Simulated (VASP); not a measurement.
**TePb: single point with PBE+D3(BJ)**

TePb:

```
Te Pb
1.0
     0.00000    3.29827    3.29827
     3.29827    0.00000    3.29827
     3.29827    3.29827    0.00000
Te Pb
1 1
Direct
  0.50000 0.50000 0.50000
  0.00000 0.00000 0.00000
```

```yaml
Program: VASP 6.6.1
Task: single point
Functional: PBE
Dispersion: D3(BJ)
Potentials_or_basis: VASP PAW PBE potentials, release 64 (Te, Pb_d)
Cutoff: 500 eV
k_mesh: 8 × 8 × 8
Occupations: gaussian, width 0.02 eV
Spin: no spin polarisation
Dipole_correction: no
Further_INCAR_settings: ALGO = Normal; EDIFF = 1e-06; NBANDS = 17
```

- Pressure: -1.8 GPa
- Band gap on the k mesh: 0.85 eV
- Dispersion energy per atom: -0.379 eV

Levels at points of the mesh, in eV from the valence-band top:
```
           k point  band 7  band 8  band 9  band 10  band 11  band 12  band 13  band 14
(0.00, 0.00, 0.00)   -5.74   -1.11   -1.11    -1.11     4.01     4.01     4.01     5.94
(0.50, 0.00, 0.00)   -8.27   -0.69   -0.69     0.00     0.85     1.42     1.42     8.33
(0.50, 0.50, 0.00)   -7.20   -4.02   -2.45    -2.45     3.56     5.26     5.26     6.37
```

Run time: 28 s on 1 thread of Intel(R) Xeon(R) Platinum 8259CL CPU @ 2.50GHz (Skylake/Cascade Lake), with other jobs on the host, peak memory 0.22 GiB.

Caveat: spin-orbit coupling is left out, which moves the levels of the heavy elements. A k mesh can miss the band edges.
